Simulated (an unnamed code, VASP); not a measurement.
# SiO2: VASP beside the unnamed code

```xyz
6
Lattice="4.2361 0.0000 0.0000 0.0000 4.3632 0.0000 0.0000 0.0000 2.6905" Properties=species:S:1:pos:R:3 pbc="T T T"
Si    2.1181    2.1816    1.3452
Si    0.0000    0.0000    0.0000
O     2.9357    3.0238    0.0000
O     0.8176    3.5210    1.3452
O     1.3004    1.3394    0.0000
O     3.4185    0.8422    1.3452
```

Change from the starting cell: strain +0.0300 x Voigt [0, 1, 0, 0, 0, 0], atoms carried along.

Alike in both runs: task single point; functional PBE; k mesh 6 × 6 × 8; occupations gaussian, width 0.05 eV; no spin polarisation.

```csv
,VASP,unnamed code
version,VASP 6.6.1,unnamed code
potentials or method,"VASP PAW PBE potentials, release 64 (Si, O)","scalar-relativistic, plane waves, PAW"
plane-wave cutoff (eV),520,420
valence electrons in the cell,32,32
```

|  | VASP | unnamed code | unnamed code less VASP |
| --- | --- | --- | --- |
| gap on the k mesh at the Fermi level (eV) | 4.56 | 4.58 | +0.018 |
| least direct gap on the mesh (eV) | 4.56 | 4.58 | +0.018 |
| pressure (GPa) | -7.4 | -7.5 | -0.12 |
| traceless stress, the component that is largest in VASP (GPa) | -6.28 | -6.06 | +0.222 |
| rms of the force components (eV/Å) | 0.155 | 0.164 | +0.0092 |

Atom by atom the forces differ by 0.010 eV/Å (rms over components).

Time and hardware:

|  | VASP | unnamed code |
| --- | --- | --- |
| wall time | not given | 11 s |
| run on | 1 core | 1 thread |
| processor | Intel Xeon Platinum 8259CL (Skylake/Cascade Lake) | AMD EPYC 7571 |
| launch command | `mpirun -np 1 vasp_std > vasp.out` | `dft run input.yaml --threads 1 --pin off --max-ram 2560MiB --backend cpu --events-out ev --progress --plain --runs-dir out` |

Each run was timed once on a host shared with other jobs, which can slow it. A run may also have computed things that aren't shown. The unnamed code was a development build. These times show the scale of the cost.
